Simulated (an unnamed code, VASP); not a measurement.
MgZnTe2: VASP beside the unnamed code

INCAR

```
PREC = Accurate ; ENCUT = 600
EDIFF = 1E-6 ; ISMEAR = 0
SIGMA = 0.01 ; LREAL = False
LASPH = True ; NELM = 120
ALGO = Normal ; ISIF = 2
LWAVE = False ; LCHARG = False
GGA = CA ; NBANDS = 21
GGA_COMPAT = False
```

The input KPOINTS:

```
regular mesh
0
Gamma
  4 4 4
```

Contents of POSCAR:

```
MgZnTe2
1.0
    2.2188780576      1.2810698439      7.3048485520
   -2.2188780576      1.2810698439      7.3048485520
    0.0000000000     -2.5621396877      7.3048485520
Mg Zn Te
1 1 2
Direct
    0.9995231910     -0.0004768090     -0.0004768090
    0.4999328939      0.4999328939      0.4999328939
    0.3789576326      0.3789576326      0.3789576326
    0.8715862825      0.8715862825      0.8715862825
```

Input for the unnamed code:

```yaml
crystal:
  lattice:
    - [2.2188780576, 1.2810698439, 7.304848552]
    - [-2.2188780576, 1.2810698439, 7.304848552]
    - [0.0, -2.5621396877, 7.304848552]
  atoms:
    - { symbol: Mg, position: [0.999523191, -0.000476809, -0.000476809] }
    - { symbol: Zn, position: [0.4999328939, 0.4999328939, 0.4999328939] }
    - { symbol: Te, position: [0.3789576326, 0.3789576326, 0.3789576326] }
    - { symbol: Te, position: [0.8715862825, 0.8715862825, 0.8715862825] }
kpoints:
  mp_grid: { grid: [4, 4, 4] }
hamiltonian:
  xc: lda
scf:
  occupations: { method: fixed }
  n_extra_bands: 5
output:
  forces: true
  stress: true
  eigenvalues: true
```

Alike in both runs: task single point; functional LDA; k mesh 4 × 4 × 4; no spin polarisation.

|  | VASP | unnamed code |
| --- | --- | --- |
| version | VASP 6.6.1 | unnamed code |
| potentials or method | VASP PAW LDA potentials, release 64 (Mg, Zn, Te) | plane waves |
| plane-wave cutoff (eV) | 600 | 420 |
| occupations | gaussian, width 0.01 eV | fixed |
| valence electrons in the cell | 26 | 54 |

The unnamed code gave:

```
gap on the k mesh at the Fermi level (eV)                     : 1.13
pressure (GPa)                                                : -2.1
traceless stress, the component that is largest in VASP (GPa) : -0.22
rms of the force components (eV/Å)                            : 0.043
```

**Question.** What did VASP give for the same quantities?

**Answer.** gap on the k mesh at the Fermi level (eV): 1.16; pressure (GPa): -2.1; traceless stress, the component that is largest in VASP (GPa): -0.28; rms of the force components (eV/Å): 0.036.

LDA's correlation is that of Perdew and Zunger in VASP and of Perdew and Wang (1992) in the unnamed code. Atom by atom the forces differ by 0.006 eV/Å (rms over components). VASP's potentials hold 26 valence electrons a cell and the unnamed code's 54, so a difference there can come from the potentials and not from the codes.

Spin-orbit coupling is off throughout.

Cost of the runs:

|  | VASP | unnamed code |
| --- | --- | --- |
| wall time | not given | 2.5 s |
| run on | 1 core | 4 threads |
| processor | Intel Xeon 8259CL | Arm Neoverse N1 |
| launch command | `mpirun -np 1 vasp_std > vasp.out` | `dft run input.yaml --threads 4 --pin off --max-ram 3686MiB --backend cpu --events-out ev --progress --plain --runs-dir out` |

Each run was timed once on a host shared with other jobs, which can slow it. A run may also have computed things that aren't shown. The unnamed code was a development build.
